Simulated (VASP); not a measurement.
# Zn2CdH6 (Fm-3m) in VASP: notebook, part 2 of 2

VASP 6.6.1. The steps go on from the part before.

### 3 Relaxation of cell and atoms, PBE

INCAR reads:

```
SYSTEM = Zn2CdH6
PREC = Accurate
ENCUT = 500
EDIFF = 1E-7
ISMEAR = 0
SIGMA = 0.1
LREAL = .FALSE.
LASPH = .TRUE.
NELM = 120
ALGO = Normal
ISIF = 3
LWAVE = .FALSE.
LCHARG = .FALSE.
GGA = PE
IBRION = 2
NSW = 90
EDIFFG = -0.04
GGA_COMPAT = .FALSE.
NELMIN = 4
```

KPOINTS reads:

```
regular mesh
0
G
  4 4 4
  0 0 0
```

POSCAR reads:

```
Zn2CdH6
1.0
    0.0000000000      3.5729693400      3.5729693400
    3.5729693400      0.0000000000      3.5729693400
    3.5729693400      3.5729693400      0.0000000000
Zn Cd H
2 1 6
Direct
    0.2500000000      0.2500000000      0.2500000000
    0.7500000000      0.7500000000      0.7500000000
    0.0000000000      0.0000000000      0.0000000000
    0.7600000100      0.2399999900      0.2399999900
    0.2399999900      0.7600000100      0.2399999900
    0.2399999900      0.7600000100      0.7600000100
    0.7600000100      0.2399999900      0.7600000100
    0.2399999900      0.2399999900      0.7600000100
    0.7600000100      0.7600000100      0.2399999900
```

Potentials or basis: VASP PAW PBE potentials, release 64 (Zn, Cd, H).

On the command line:

```sh
$ cat potpaw_PBE.64/Zn/POTCAR potpaw_PBE.64/Cd/POTCAR potpaw_PBE.64/H/POTCAR > POTCAR
$ mpirun -np 1 vasp_std > vasp.out
```

OUTCAR:

```text
SYSTEM = Zn2CdH6
   PREC = Accurate
   ENCUT = 500
   EDIFF = 1E-7
   ISMEAR = 0
   LREAL = .FALSE.
   LASPH = .TRUE.
   NELM = 120
   ISIF = 3
   GGA = PE
   IBRION = 2
   NSW = 90
   EDIFFG = -0.04
   NELMIN = 4

 ion  position               nearest neighbor table
   1  0.250  0.250  0.250-   3 3.09   3 3.09   3 3.09   3 3.09
   2  0.750  0.750  0.750-   3 3.09   3 3.09   3 3.09   3 3.09
   3  0.000  0.000  0.000-   4 1.72   5 1.72   6 1.72   7 1.72   8 1.72   9 1.72   2 3.09   2 3.09
                             1 3.09   2 3.09   2 3.09   1 3.09   1 3.09   1 3.09
   4  0.760  0.240  0.240-   3 1.72
   5  0.240  0.760  0.240-   3 1.72
   6  0.240  0.760  0.760-   3 1.72
   7  0.760  0.240  0.760-   3 1.72
   8  0.240  0.240  0.760-   3 1.72
   9  0.760  0.760  0.240-   3 1.72

  LATTYP: Found a face centered cubic cell.
 ALAT       =     7.1459386800

  Lattice vectors:

 A1 = (   0.0000000000,   3.5729693400,   3.5729693400)
 A2 = (   3.5729693400,   0.0000000000,   3.5729693400)
 A3 = (   3.5729693400,   3.5729693400,   0.0000000000)

Analysis of symmetry for initial positions (statically):
=====================================================================
 Subroutine PRICEL returns:
 Original cell was already a primitive cell.

 Routine SETGRP: Setting up the symmetry group for a
 face centered cubic supercell.

 Subroutine GETGRP returns: Found 48 space group operations
 (whereof 48 operations were pure point group operations)
 out of a pool of 48 trial point group operations.

The static configuration has the point symmetry O_h .

Analysis of symmetry for dynamics (positions and initial velocities):
=====================================================================
 Subroutine PRICEL returns:
 Original cell was already a primitive cell.

 Routine SETGRP: Setting up the symmetry group for a
 face centered cubic supercell.

 Subroutine GETGRP returns: Found 48 space group operations
 (whereof 48 operations were pure point group operations)
 out of a pool of 48 trial point group operations.

The dynamic configuration has the point symmetry O_h .

 Subroutine INISYM returns: Found 48 space group operations
[... 134 lines left out ...]
--------------------------------------- Ionic step        1  -------------------------------------------

 number of electron      42.0000013 magnetization

 Free energy of the ion-electron system (eV)
  ---------------------------------------------------
  ext. energy  EPLUGINS =         0.00000000
  ---------------------------------------------------
  free energy    TOTEN  =       -14.57782949 eV

  energy without entropy =      -14.55376445  energy(sigma->0) =      -14.56579697

------------------------ aborting loop because EDIFF is reached ----------------------------------------

  FORCE on cell =-STRESS in cart. coord.  units (eV):
  Direction    XX          YY          ZZ          XY          YZ          ZX
  --------------------------------------------------------------------------------------
  -------------------------------------------------------------------------------------
  Total        4.0281921      4.0281921      4.0281921      0.0000000      0.0000000      0.0000000
  in kB       70.7461630     70.7461630     70.7461630      0.0000000      0.0000000      0.0000000
  external PRESSURE =      70.7461630 kB  Pullay stress =       0.0000000 kB
[... 110 lines left out ...]
  FREE ENERGIE OF THE ION-ELECTRON SYSTEM (eV)
  ---------------------------------------------------
  free  energy   TOTEN  =       -15.3388861547 eV

  energy  without entropy=      -15.3176577945  energy(sigma->0) =      -15.32827197

 E-fermi :   0.4158     XC(G=0):  -9.6686

 val. band max:        0.4036574228   @ k =  -0.2500   0.5000   0.2500
 cond. band min:       0.5984432652   @ k =   0.5000   0.0000   0.0000
 fundamental gap:      0.1947858424
 Fermi energy:         0.4158498210

 k-point     1 :       0.0000    0.0000    0.0000
  band No.  band energies     occupation
      1      -8.7870      2.00000
      2      -8.7870      2.00000
      3      -8.5696      2.00000
      4      -8.2548      2.00000
      5      -8.2548      2.00000
      6      -8.2548      2.00000
[... 221 lines left out ...]
     25       6.3460      0.00000
     26       6.3460      0.00000

[... ionic steps 4 to 8 ...]

--------------------------------------- Ionic step        9  -------------------------------------------

 number of electron      41.9999995 magnetization

------------------------ aborting loop because EDIFF is reached ----------------------------------------
[... 81 lines left out ...]
--------------------------------------- Ionic step       11  -------------------------------------------

 number of electron      42.0000012 magnetization

 Free energy of the ion-electron system (eV)
  ---------------------------------------------------
  ext. energy  EPLUGINS =         0.00000000
  ---------------------------------------------------
  free energy    TOTEN  =       -16.07075884 eV

  energy without entropy =      -16.05006500  energy(sigma->0) =      -16.06041192

 E-fermi :   2.0346     XC(G=0): -10.7077

 val. band max:        2.0197543415   @ k =   0.5000   0.2500   0.0000
 cond. band min:       2.4427676926   @ k =   0.5000   0.0000   0.0000
 fundamental gap:      0.4230133511
 Fermi energy:         2.0346338814

 k-point     1 :       0.0000    0.0000    0.0000
  band No.  band energies     occupation
      1      -8.7252      2.00000
      2      -7.4756      2.00000
      3      -7.4756      2.00000
      4      -7.1568      2.00000
      5      -7.1568      2.00000
      6      -7.1568      2.00000
[... 257 lines left out ...]
  FREE ENERGIE OF THE ION-ELECTRON SYSTEM (eV)
  ---------------------------------------------------
  free  energy   TOTEN  =       -16.0707588426 eV

  energy  without entropy=      -16.0500649959  energy(sigma->0) =      -16.06041192

 reached required accuracy - stopping structural energy minimisation
```

OSZICAR:

```text
N       E                     dE             d eps       ncg     rms          rms(c)
DAV:   1     0.263782935379E+03    0.26378E+03   -0.20063E+04   416   0.187E+03
DAV:   2     0.306835529561E+00   -0.26348E+03   -0.25856E+03   416   0.383E+02
DAV:   3    -0.159810644532E+02   -0.16288E+02   -0.16185E+02   478   0.110E+02
[... 131 lines left out ...]
DAV:   6    -0.160707557162E+02   -0.50802E-05   -0.10432E-04   482   0.829E-02    0.956E-03
DAV:   7    -0.160707582203E+02   -0.25040E-05   -0.11474E-05   448   0.280E-02    0.547E-03
DAV:   8    -0.160707586865E+02   -0.46624E-06   -0.81281E-07   440   0.807E-03    0.160E-03
DAV:   9    -0.160707588272E+02   -0.14067E-06   -0.10846E-07   216   0.368E-03    0.636E-04
DAV:  10    -0.160707588426E+02   -0.15488E-07   -0.32857E-08   208   0.299E-03
  11 F= -.16070759E+02 E0= -.16060412E+02  d E =-.437246E-02
```

Wall time 7.9 min (1 thread of Intel Xeon (Emerald Rapids), shared host); peak memory 0.26 GiB.

Results:

```yaml
Free_energy: -16.0708 eV
Relaxed_volume: 8.70 Å³/atom
Relaxed_cell: a = 4.802 Å, b = 4.802 Å, c = 4.802 Å, α = 60.00°, β = 60.00°, γ = 60.00°
Space_group_after_relaxing_to_0.1_Å: Fm-3m (No. 225)
Energy_gained_by_relaxing: 165.9 meV/atom
Ionic_steps: 11
Pressure_after_relaxing: 0.0 GPa
Band_gap_on_the_k_mesh: zero (bands 21 and 22 overlap by 1.57 eV)
```

Forces in eV/Å, atoms in the order of the input:
```
Zn   0.000  0.000  0.000
Zn   0.000  0.000  0.000
Cd   0.000  0.000  0.000
H   -0.003  0.000  0.000
H    0.000 -0.003  0.000
H    0.003  0.000  0.000
H    0.000  0.003  0.000
H    0.000  0.000 -0.003
H    0.000  0.000  0.003
```

The path:
| step | energy change (eV) | largest force (eV/Å) | pressure (GPa) | volume (Å³) |
| --- | --- | --- | --- | --- |
| 1 | 0.0000 | 1.6857 | 7.07 | 91.23 |
| 2 | -0.6818 | 0.7470 | -1.35 | 97.26 |
| 3 | -0.7611 | 0.3766 | -4.21 | 100.33 |
| 4 | -0.9209 | 0.3491 | -3.73 | 96.63 |
| 5 | -1.2958 | 0.3786 | -1.48 | 86.07 |
| 6 | -1.1221 | 0.2428 | 13.14 | 67.31 |
| 7 | -1.4203 | 0.3497 | 2.44 | 78.45 |
| 8 | -1.4226 | 0.3271 | 3.59 | 76.71 |
| 9 | -1.4829 | 0.0879 | 0.32 | 77.05 |
| 10 | -1.4886 | 0.0035 | 1.02 | 76.97 |
| 11 | -1.4929 | 0.0025 | 0.02 | 78.31 |

Final structure:
```xyz
9
Lattice="0.0000 3.3957 3.3957 3.3957 0.0000 3.3957 3.3957 3.3957 0.0000" Properties=species:S:1:pos:R:3 pbc="T T T"
Zn    1.6979    1.6979    1.6979
Zn    5.0936    5.0936    5.0936
Cd    0.0000    0.0000    0.0000
H     1.9976    3.3957    3.3957
H     3.3957    1.9976    3.3957
H     4.7938    3.3957    3.3957
H     3.3957    4.7938    3.3957
H     3.3957    3.3957    1.9976
H     3.3957    3.3957    4.7938
```

Caveat: the k points lie up to 0.40 Å⁻¹ apart in the final cell, too coarse for converged energies and pressures of a metal.

The gap in the log of VASP goes by the Fermi energy; the results here count the filled bands.